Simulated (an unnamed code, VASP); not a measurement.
# One calculation of TlAs2, two programs

Contents of INCAR:

```
SYSTEM = TlAs2
PREC = Accurate
ENCUT = 600
EDIFF = 1E-6
ISMEAR = 0
SIGMA = 0.1
LREAL = .False.
LASPH = .True.
NELM = 60
ALGO = Fast
ISIF = 3
LWAVE = .False.
LCHARG = .False.
GGA = PE
IBRION = 2
NSW = 90
EDIFFG = -0.04
```

Contents of KPOINTS:

```
regular mesh
0
Gamma
  4 4 4
  0 0 0
```

Contents of POSCAR:

```
TlAs2
1.0
    0.0000000000      3.2585406648      3.2585406648
    3.2585406648      0.0000000000      3.2585406648
    3.2585406648      3.2585406648      0.0000000000
Tl As
1 2
Direct
    0.0000000000      0.0000000000      0.0000000000
    0.2500000000      0.2500000000      0.2500000000
    0.7500000000      0.7500000000      0.7500000000
```

Input for the unnamed code:

```yaml
crystal:
  lattice:
    - [0.0, 3.2585406648, 3.2585406648]
    - [3.2585406648, 0.0, 3.2585406648]
    - [3.2585406648, 3.2585406648, 0.0]
  atoms:
    - { symbol: Tl, position: [0.0, 0.0, 0.0] }
    - { symbol: As, position: [0.25, 0.25, 0.25] }
    - { symbol: As, position: [0.75, 0.75, 0.75] }
basis:
  ecutwfc: 420
kpoints:
  mp_grid: { grid: [4, 4, 4] }
hamiltonian:
  xc: pbe
scf:
  occupations: { method: gaussian, width: 0.1 }
  lower_state_search: "off"
output:
  forces: true
  stress: true
  eigenvalues: true
relax:
  adjacent_minimum: "off"
  f_tol: 0.04
  max_steps: 70
  cell: { stress_tol: 0.4 }
```

Alike in both runs: task relaxation of cell and atoms; functional PBE; k mesh 4 × 4 × 4; occupations gaussian, width 0.1 eV; no spin polarisation.

|  | VASP | unnamed code |
| --- | --- | --- |
| version | VASP 6.6.1 | unnamed code |
| potentials or method | VASP PAW PBE potentials, release 64 (Tl_d, As) | scalar-relativistic, plane waves, PAW |
| plane-wave cutoff (eV) | 600 | 420 |
| valence electrons in the cell | 23 | 43 |

The unnamed code gave:

| Item | Value |
| --- | --- |
| gap on the k mesh at the Fermi level, each at its own relaxed structure (eV) | none |
| relaxed volume (Å³/atom) | 26.61 |
| relaxed length of the cell vector where the two differ most in proportion (Å) | 4.833 |

Task: Which values does VASP return?

Result: gap on the k mesh at the Fermi level, each at its own relaxed structure (eV): none; relaxed volume (Å³/atom): 26.75; relaxed length of the cell vector where the two differ most in proportion (Å): 4.841.

A gap of «none» marks a metal or a gap that the smearing closes. VASP's potentials hold 23 valence electrons a cell and the unnamed code's 43, so a difference there can come from the potentials and not from the codes.

The k mesh is coarse, so the values compare programs but aren't converged. Spin-orbit coupling is off throughout. Noted on VASP's run: the volume moved by over 15 %.

How long it took:

- unnamed code: 1.6 s of wall time on 1 thread of an AMD EPYC 9R45 (Zen 5), started by `dft run input.yaml --threads 1 --pin off --max-ram 2560MiB --backend cpu --events-out ev --progress --plain --runs-dir out`.

Each time is that of a single run on a host shared with other jobs, which can slow it. The unnamed code's time covers its whole relaxation, of 3 steps. The unnamed code was a development build. These times show the scale of the cost.
